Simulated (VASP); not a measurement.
# MnS (F-43m) in VASP: a series of runs

The runs below take MnS through single point, with PBE.

Program: VASP 6.6.1. These are calculated values, not measurements. Logs are shortened: lines on timing, memory, paths and dates and some standing lists are left out, and cuts for length are marked.

## Step 1: The cell of the first run

Symmetry: F-43m, No. 216, cubic system. The conventional cell has a = 5.755 Å, b = 5.755 Å, c = 5.755 Å, α = 90.00°, β = 90.00°, γ = 90.00°. Mn (site symmetry -43m) has 4 S at 2.49 Å within 3.3 Å. S (site symmetry -43m) has 4 Mn at 2.49 Å within 3.3 Å.

## Step 2: Single point, PBE, collinear spin, ferromagnetic start (23.83 Å³/atom)

File INCAR:

```
  PREC = Accurate
  ENCUT = 520
  EDIFF = 1E-6
  ISMEAR = 0
  SIGMA = 0.1
  LREAL = False
  LASPH = True
  NELM = 150
  ALGO = Normal
  ISIF = 2
  LWAVE = False
  LCHARG = False
  ISPIN = 2
  MAGMOM = 4.63 0.14
  LORBIT = 11
  LMAXMIX = 4
  GGA = PE
  NBANDS = 20
```

File KPOINTS:

```
regular mesh
0
Gamma
  14 14 14
```

File POSCAR:

```
MnS
1.0
    0.0000000000      2.8775926928      2.8775926928
    2.8775926928      0.0000000000      2.8775926928
    2.8775926928      2.8775926928      0.0000000000
Mn S
1 1
Direct
    0.0000000000      0.0000000000      0.0000000000
    0.2500000000      0.2500000000      0.2500000000
```

Potentials or basis: VASP PAW PBE potentials, release 64 (Mn_pv, S).

Command:

```
$ cat potpaw_PBE.64/Mn_pv/POTCAR potpaw_PBE.64/S/POTCAR > POTCAR
$ mpirun -np 1 vasp_std > vasp.out
```

OUTCAR:

```text
PREC = Accurate
   ENCUT = 520
   EDIFF = 1E-6
   ISMEAR = 0
   LREAL = False
   LASPH = True
   NELM = 150
   ISIF = 2
   ISPIN = 2
   LORBIT = 11
   GGA = PE

 ion  position               nearest neighbor table
   1  0.000  0.000  0.000-   2 2.49   2 2.49   2 2.49   2 2.49
   2  0.250  0.250  0.250-   1 2.49   1 2.49   1 2.49   1 2.49

  LATTYP: Found a face centered cubic cell.
 ALAT       =     5.7551853856

  Lattice vectors:

 A1 = (   0.0000000000,   2.8775926928,   2.8775926928)
 A2 = (   2.8775926928,   0.0000000000,   2.8775926928)
 A3 = (   2.8775926928,   2.8775926928,   0.0000000000)

Analysis of symmetry for initial positions (statically):
=====================================================================
 Subroutine PRICEL returns:
 Original cell was already a primitive cell.

 Routine SETGRP: Setting up the symmetry group for a
 face centered cubic supercell.

 Subroutine GETGRP returns: Found 24 space group operations
 (whereof 24 operations were pure point group operations)
 out of a pool of 48 trial point group operations.

The static configuration has the point symmetry T_d .

Analysis of symmetry for dynamics (positions and initial velocities):
=====================================================================
 Subroutine PRICEL returns:
 Original cell was already a primitive cell.

 Routine SETGRP: Setting up the symmetry group for a
 face centered cubic supercell.

 Subroutine GETGRP returns: Found 24 space group operations
 (whereof 24 operations were pure point group operations)
 out of a pool of 48 trial point group operations.

The dynamic configuration has the point symmetry T_d .

Analysis of structural, dynamic, and magnetic symmetry:
=====================================================================
 Subroutine PRICEL returns:
 Original cell was already a primitive cell.

 Routine SETGRP: Setting up the symmetry group for a
 face centered cubic supercell.

 Subroutine GETGRP returns: Found 24 space group operations
 (whereof 24 operations were pure point group operations)
 out of a pool of 48 trial point group operations.

The overall configuration has the point symmetry T_d .

 Subroutine INISYM returns: Found 24 space group operations
 (whereof 24 operations are pure point group operations),
 and found     1 'primitive' translations

----------------------------------------------------------------------------------------

                                     Primitive cell

  volume of cell :      47.6560

  direct lattice vectors                    reciprocal lattice vectors
     0.000000000  2.877592693  2.877592693    -0.173756349  0.173756349  0.173756349
     2.877592693  0.000000000  2.877592693     0.173756349 -0.173756349  0.173756349
     2.877592693  2.877592693  0.000000000     0.173756349  0.173756349 -0.173756349

  length of vectors
     4.069530613  4.069530613  4.069530613     0.300954824  0.300954824  0.300954824

  position of ions in fractional coordinates (direct lattice)
     0.000000000  0.000000000  0.000000000
     0.250000000  0.250000000  0.250000000

  ion indices of the primitive-cell ions
   primitive index   ion index
                 1           1
                 2           2

----------------------------------------------------------------------------------------

 KPOINTS: regular mesh

Automatic generation of k-mesh.
 Grid dimensions read from file:
 generate k-points for:   14   14   14

 Generating k-lattice:

  Cartesian coordinates                     Fractional coordinates (reciprocal lattice)
    -0.012411168  0.012411168  0.012411168     0.071428571  0.000000000  0.000000000
     0.012411168 -0.012411168  0.012411168     0.000000000  0.071428571  0.000000000
     0.012411168  0.012411168 -0.012411168     0.000000000  0.000000000  0.071428571

  Length of vectors
     0.021496773  0.021496773  0.021496773

  Shift w.r.t. Gamma in fractional coordinates (k-lattice)
     0.000000000  0.000000000  0.000000000

 Subroutine IBZKPT returns following result:
 ===========================================

 Found    104 irreducible k-points:

 Following reciprocal coordinates:
            Coordinates               Weight
  0.000000  0.000000  0.000000      1.000000
  0.071429  0.000000  0.000000      8.000000
  0.142857  0.000000  0.000000      8.000000
  0.214286  0.000000  0.000000      8.000000
  0.285714  0.000000  0.000000      8.000000
  0.357143  0.000000  0.000000      8.000000
[... 16 lines left out ...]
  0.214286  0.142857  0.000000     24.000000
  0.285714  0.142857  0.000000     24.000000
 [... further k-points ...]
   k-points           NKPTS =    104   k-points in BZ     NKDIM =    104   number of bands    NBANDS=     20
   number of dos      NEDOS =    301   number of ions     NIONS =      2
   total plane-waves  NPLWV =  27000
   dimension x,y,z NGX =    30 NGY =   30 NGZ =   30
   dimension x,y,z NGXF=    60 NGYF=   60 NGZF=   60
   ions per type =               1   1
   NGX,Y,Z   is equivalent  to a cutoff of  12.26, 12.26, 12.26 a.u.
   NGXF,Y,Z  is equivalent  to a cutoff of  24.51, 24.51, 24.51 a.u.
 SYSTEM =  unknown system
   PREC   = accura    normal or accurate (medium, high low for compatibility)
   ISTART =      0    job   : 0-new  1-cont  2-samecut
   ICHARG =      2    charge: 1-file 2-atom 10-const
   ISPIN  =      2    spin polarized calculation?
   LNONCOLLINEAR =      F non collinear calculations
   LSORBIT =      F    spin-orbit coupling
   LASPH  =      T    aspherical Exc in radial PAW
   ENCUT  =  520.0 eV  38.22 Ry    6.18 a.u.   7.57  7.57  7.57*2*pi/ulx,y,z
   NELM   =    150;   NELMIN=  2; NELMDL= -5     # of ELM steps
   EDIFF  = 0.1E-05   stopping-criterion for ELM
   LREAL  =      F    real-space projection
   EDIFFG = 0.1E-04   stopping-criterion for IOM
   NSW    =      0    number of steps for IOM
   IBRION =     -1    ionic relax: 0-MD 1-quasi-New 2-CG
   NFREE  =      0    steps in history (QN), initial steepest desc. (CG)
   ISIF   =      2    stress and relaxation
   ISYM   =      2    0-nonsym 1-usesym 2-fastsym
   POTIM  = 0.5000    time-step for ionic-motion
   TEBEG  =    0.0;   TEEND  =   0.0 temperature during run
   PSTRESS=    0.0 pullay stress
   NELECT =      19.0000    total number of electrons
   NUPDOWN=      -1.0000    fix difference up-down
   EMIN   =  10.00;   EMAX   =-10.00  energy-range for DOS
   EFERMI =   0.00;   METHOD = LEGACY
   ISMEAR =     0;   SIGMA  =   0.10  broadening in eV -4-tet -1-fermi 0-gaus
   EFERMI_NEDOS =   21; number of points for ismear=-14 and -15
   IALGO  =     38    algorithm
   IMIX   =      4    mixing-type and parameters
     AMIX     =   0.40;   BMIX     =  1.00
     AMIX_MAG =   1.60;   BMIX_MAG =  1.00
  volume/ion in A,a.u.               =      23.83       160.80
  Fermi-wavevector in a.u.,A,eV,Ry     =   1.204907  2.276943 19.752936  1.451800
  Thomas-Fermi vector in A             =   2.340618
   LORBIT       =     11    0 simple, 1 ext, 2 COOP (PROOUT), +10 PAW based schemes
   GGA     = PE    functional components
   LHFCALC =     F    Hartree Fock is set to
   AEXX    =    0.0000 exact exchange contribution
   IVDW    =     0    specifies the selected vdW correction
   LEPSILON=     F    determine dielectric tensor
   LRPA    =     F    only Hartree local field effects (RPA)
 spin polarized calculation
 Gauss-broadening in eV      SIGMA  =   0.10
  energy-cutoff  :      520.00
  volume of cell :       47.66
 maximum number of plane-waves:      1307
   NGX = 15   NGY = 15   NGZ = 15

 number of electron      19.0000016 magnetization       4.9989217

 Free energy of the ion-electron system (eV)
  ---------------------------------------------------
  ext. energy  EPLUGINS =         0.00000000
  ---------------------------------------------------
  free energy    TOTEN  =       -14.06206554 eV

  energy without entropy =      -14.06187628  energy(sigma->0) =      -14.06197091

 E-fermi :   3.8735     XC(G=0):  -8.9361

 val. band max:        3.7983461682   @ k =   0.0000   0.0000   0.0000
 cond. band min:       4.0337916136   @ k =  -0.2857   0.5000   0.2143
 fundamental gap:      0.2354454454
 Fermi energy:         3.8735351916

 spin component 1

 k-point     1 :       0.0000    0.0000    0.0000
  band No.  band energies     occupation
      1     -47.0236      1.00000
      2     -47.0236      1.00000
      3     -47.0236      1.00000
      4      -9.6713      1.00000
      5      -0.8279      1.00000
      6      -0.8279      1.00000
[... 12 lines left out ...]
     19      15.2450      0.00000
     20      16.0790      0.00000
[... 507 lines left out ...]
 k-point    24 :       0.2857    0.1429    0.0000
  band No.  band energies     occupation
      1     -47.0246      1.00000
      2     -47.0239      1.00000
      3     -47.0239      1.00000
      4      -9.3473      1.00000
      5      -1.2610      1.00000
      6      -0.6879      1.00000
[... 12 lines left out ...]
     19      15.7418      0.00000
     20      18.3959      0.00000

 [... further k-points ...]

 spin component 2

 k-point     1 :       0.0000    0.0000    0.0000
  band No.  band energies     occupation
      1     -42.3381      1.00000
      2     -42.3381      1.00000
      3     -42.3381      1.00000
      4      -9.3905      1.00000
      5       0.7795      1.00000
      6       0.7795      1.00000
[... 12 lines left out ...]
     19      16.1625      0.00000
     20      17.0026      0.00000
[... 507 lines left out ...]
 k-point    24 :       0.2857    0.1429    0.0000
  band No.  band energies     occupation
      1     -42.3396      1.00000
      2     -42.3386      1.00000
      3     -42.3385      1.00000
      4      -9.0882      1.00000
      5      -0.1952      1.00000
      6       0.7365      1.00000
[... 12 lines left out ...]
     19      16.6542      0.00000
     20      19.3527      0.00000

 [... further k-points ...]

------------------------ aborting loop because EDIFF is reached ----------------------------------------

  FORCE on cell =-STRESS in cart. coord.  units (eV):
  Direction    XX          YY          ZZ          XY          YZ          ZX
  --------------------------------------------------------------------------------------
  -------------------------------------------------------------------------------------
  Total       -0.8795579     -0.8795579     -0.8795579     -0.0000000      0.0000000      0.0000000
  in kB      -29.5703898    -29.5703898    -29.5703898     -0.0000000      0.0000000      0.0000000
  external PRESSURE =     -29.5703898 kB  Pullay stress =       0.0000000 kB

 VOLUME and BASIS-vectors are now :
 -----------------------------------------------------------------------------
  energy-cutoff  :      520.00
  volume of cell :       47.66
      direct lattice vectors                 reciprocal lattice vectors
     0.000000000  2.877592693  2.877592693    -0.173756349  0.173756349  0.173756349
     2.877592693  0.000000000  2.877592693     0.173756349 -0.173756349  0.173756349
     2.877592693  2.877592693  0.000000000     0.173756349  0.173756349 -0.173756349

 POSITION                                       TOTAL-FORCE (eV/Angst)
 -----------------------------------------------------------------------------------
      0.00000      0.00000      0.00000         0.000000      0.000000      0.000000
      1.43880      1.43880      1.43880        -0.000000     -0.000000     -0.000000
 -----------------------------------------------------------------------------------
    total drift:                               -0.000001     -0.000001     -0.000001

  FREE ENERGIE OF THE ION-ELECTRON SYSTEM (eV)
  ---------------------------------------------------
  free  energy   TOTEN  =       -14.0620655361 eV

  energy  without entropy=      -14.0618762768  energy(sigma->0) =      -14.06197091

 total charge

# of ion       s       p       d       tot
------------------------------------------
    1        0.246   6.182   4.877  11.304
    2        1.315   2.423   0.000   3.737
--------------------------------------------------
tot          1.560   8.604   4.877  15.042

 magnetization (x)

# of ion       s       p       d       tot
------------------------------------------
    1        0.049   0.058   4.301   4.407
    2        0.012   0.076   0.000   0.088
--------------------------------------------------
tot          0.060   0.134   4.301   4.495
```

Run time: 4 min. Hardware: 1 thread of Intel Xeon 8259CL, shared host; peak memory 0.29 GiB.

Results:

```
Free energy                                           : -14.0621 eV
Pressure                                              : -3.0 GPa
Band gap on the k mesh                                : 0.24 eV (least direct gap 0.69 eV)
Net moment                                            : 5.00 μB per cell
Site moments                                          : Mn +4.41; S +0.09 μB
Valence electrons inside the program's atomic spheres : Mn 11.30; S 3.74
```

Caveat: a cell with one magnetic atom can't hold antiferromagnetic order, which such compounds often take.

## Step 3: Single point, PBE, collinear spin, ferromagnetic start (24.73 Å³/atom)

This run uses another cell than the first one, of 24.73 Å³/atom.

File INCAR:

```
SYSTEM = MnS
PREC = Accurate ; ENCUT = 520
EDIFF = 1E-7 ; ISMEAR = 0
SIGMA = 0.1 ; LREAL = .FALSE.
LASPH = .TRUE. ; NELM = 150
ALGO = Normal ; ISIF = 2
LWAVE = .FALSE. ; LCHARG = .FALSE.
ISPIN = 2 ; MAGMOM = 4.63 0.14
LORBIT = 11 ; LMAXMIX = 4
GGA = PE ; NBANDS = 20
```

File KPOINTS:

```
regular mesh
0
G
  14 14 14
  0 0 0
```

File POSCAR:

```
MnS
1.0
    0.0000000000      2.9133428414      2.9133428414
    2.9133428414      0.0000000000      2.9133428414
    2.9133428414      2.9133428414      0.0000000000
Mn S
1 1
Direct
    0.0000000000      0.0000000000      0.0000000000
    0.2500000000      0.2500000000      0.2500000000
```

Potentials or basis: VASP PAW PBE potentials, release 64 (Mn_pv, S).

Command:

```
$ cat potpaw_PBE.64/Mn_pv/POTCAR potpaw_PBE.64/S/POTCAR > POTCAR
$ mpirun -np 1 vasp_std > vasp.out
```

It took 3.8 min on 1 thread of Intel Xeon 8259CL, shared host; peak memory 0.31 GiB.

The run converged. Its results:

```
Free energy                                           : -14.0197 eV
Pressure                                              : -4.6 GPa
Band gap on the k mesh                                : 0.41 eV (least direct gap 0.68 eV)
Net moment                                            : 5.00 μB per cell
Site moments                                          : Mn +4.42; S +0.08 μB
Valence electrons inside the program's atomic spheres : Mn 11.28; S 3.72
```

Levels at points of the mesh, in eV from the valence-band top:
Spin up:
| k point | band 10 | band 11 | band 12 | band 13 | band 14 | band 15 |
| --- | --- | --- | --- | --- | --- | --- |
| (0.00, 0.00, 0.00) | 0.00 | 0.00 | 0.00 | 0.68 | 5.78 | 5.78 |
| (0.50, 0.00, 0.00) | -2.85 | -0.84 | -0.84 | 2.69 | 6.18 | 6.18 |
| (0.50, 0.50, 0.00) | -2.66 | -2.05 | -2.05 | 2.76 | 4.14 | 8.40 |
Spin down:
```csv
k point,band 3,band 4,band 5,band 6,band 7,band 8,band 9,band 10,band 11,band 12
"(0.00, 0.00, 0.00)",-46.04,-12.93,-2.81,-2.81,-2.81,1.05,1.05,1.73,2.83,2.83
"(0.50, 0.00, 0.00)",-46.04,-12.44,-4.49,-2.77,-2.77,1.10,1.15,1.15,2.05,2.05
"(0.50, 0.50, 0.00)",-46.04,-12.28,-4.42,-2.90,-2.90,0.43,1.05,1.39,1.46,1.46
```

Caveat: the cell stands under tension; a cell with one magnetic atom can't hold antiferromagnetic order, which such compounds often take. A hybrid or GW would open this gap; PBE tends to underestimate it.

## Step 4: Single point, PBE, collinear spin, ferromagnetic start

This run uses another cell than the first one, of 22.48 Å³/atom.

File INCAR:

```
SYSTEM = MnS
ALGO = Normal ; EDIFF = 1E-7
ENCUT = 520 ; GGA = PE
ISIF = 2 ; ISMEAR = 0
ISPIN = 2 ; LASPH = .True.
LCHARG = .False. ; LMAXMIX = 4
LORBIT = 11 ; LREAL = .False.
LWAVE = .False. ; MAGMOM = 4.63 0.14
NBANDS = 20 ; NELM = 150
PREC = Accurate ; SIGMA = 0.1
```

File KPOINTS:

```
k-points
0
Gamma
  14 14 14
  0 0 0
```

File POSCAR:

```
MnS
1.0
    0.0000000000      2.8222405763      2.8222405763
    2.8222405763      0.0000000000      2.8222405763
    2.8222405763      2.8222405763      0.0000000000
Mn S
1 1
Direct
    0.0000000000      0.0000000000      0.0000000000
    0.7500000000      0.7500000000      0.7500000000
```

Command:

```
$ cat potpaw_PBE.64/Mn_pv/POTCAR potpaw_PBE.64/S/POTCAR > POTCAR
$ mpirun -np 1 vasp_std > vasp.out
```

It took 2.2 min on 1 thread of AMD EPYC 9R45 (Zen 5), shared host; peak memory 0.25 GiB.

It converged, with:

| Item | Value |
| --- | --- |
| Free energy | -14.0868 eV |
| Pressure | 0.0 GPa |
| Band gap on the k mesh | zero (filled and empty bands overlap) |
| Net moment | 4.97 μB per cell |
| Site moments | Mn +4.36; S +0.09 μB |
| Valence electrons inside the program's atomic spheres | Mn 11.35; S 3.76 |

Levels at points of the mesh, in eV from the Fermi level:
Spin up:
| k point | band 8 | band 9 | band 10 | band 11 | band 12 | band 13 | band 14 | band 15 | band 16 | band 17 |
| --- | --- | --- | --- | --- | --- | --- | --- | --- | --- | --- |
| (0.00, 0.00, 0.00) | -3.23 | -3.23 | 0.13 | 0.13 | 0.13 | 0.84 | 5.77 | 5.77 | 5.77 | 10.56 |
| (0.50, 0.00, 0.00) | -3.13 | -3.13 | -2.94 | -0.85 | -0.85 | 2.84 | 6.20 | 6.20 | 6.71 | 10.80 |
| (0.50, 0.50, 0.00) | -3.22 | -3.03 | -2.75 | -2.19 | -2.19 | 2.69 | 4.24 | 8.89 | 10.49 | 10.49 |
Spin down:
| k point | band 3 | band 4 | band 5 | band 6 | band 7 | band 8 | band 9 | band 10 | band 11 | band 12 |
| --- | --- | --- | --- | --- | --- | --- | --- | --- | --- | --- |
| (0.00, 0.00, 0.00) | -46.19 | -13.50 | -3.25 | -3.25 | -3.25 | 0.84 | 0.84 | 1.88 | 2.95 | 2.95 |
| (0.50, 0.00, 0.00) | -46.19 | -12.89 | -5.05 | -3.18 | -3.18 | 0.90 | 0.96 | 0.96 | 2.01 | 2.01 |
| (0.50, 0.50, 0.00) | -46.19 | -12.69 | -4.97 | -3.29 | -3.29 | 0.06 | 0.85 | 1.25 | 1.31 | 1.31 |

Caveat: a cell with one magnetic atom can't hold antiferromagnetic order, which such compounds often take; semilocal functionals often make such compounds metallic where correlation or magnetic order opens a gap, which also shifts bond lengths.

[end of part 1 of 2]
